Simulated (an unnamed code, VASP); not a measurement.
BN in VASP and in the unnamed code

```xyz
2
Lattice="2.4570 0.0000 0.0000 -1.2285 2.1278 0.0000 0.0000 0.0000 28.0000" Properties=species:S:1:pos:R:3 pbc="T T T"
B     0.0000    1.4185   14.0715
N     1.2285    0.7093   13.9285
```

Alike in both runs: task single point; functional r2SCAN; k mesh 12 × 12 × 1; occupations gaussian, width 0.02 eV; no spin polarisation.

```csv
,VASP,unnamed code
version,VASP 6.6.1,unnamed code
potentials or method,"VASP PAW PBE potentials, release 64 (B, N), cutoff 580 eV","scalar-relativistic, plane waves, PAW"
valence electrons in the cell,8,8
```

The unnamed code gave:

```
gap on the k mesh at the Fermi level (eV) : 4.74
least direct gap on the mesh (eV)         : 5.35
rms of the force components (eV/Å)        : 1.251
```

Problem. What did VASP give for the same quantities?

Solution. gap on the k mesh at the Fermi level (eV): 4.73; least direct gap on the mesh (eV): 5.41; rms of the force components (eV/Å): 1.252.

VASP's potentials were made for PBE, not for r2SCAN. Atom by atom the forces differ by 0.001 eV/Å (rms over components).

Time and hardware:

- unnamed code: 3 s of wall time on 4 threads of an Arm Neoverse V1, started by `dft run input.yaml --threads 4 --pin off --max-ram 12288MiB --backend cpu --events-out ev --progress --plain --runs-dir out`.

Each time is that of a single run on a shared host, so it is rough. A time includes anything else that the run computed. The unnamed code was a development build. These times show the scale of the cost.
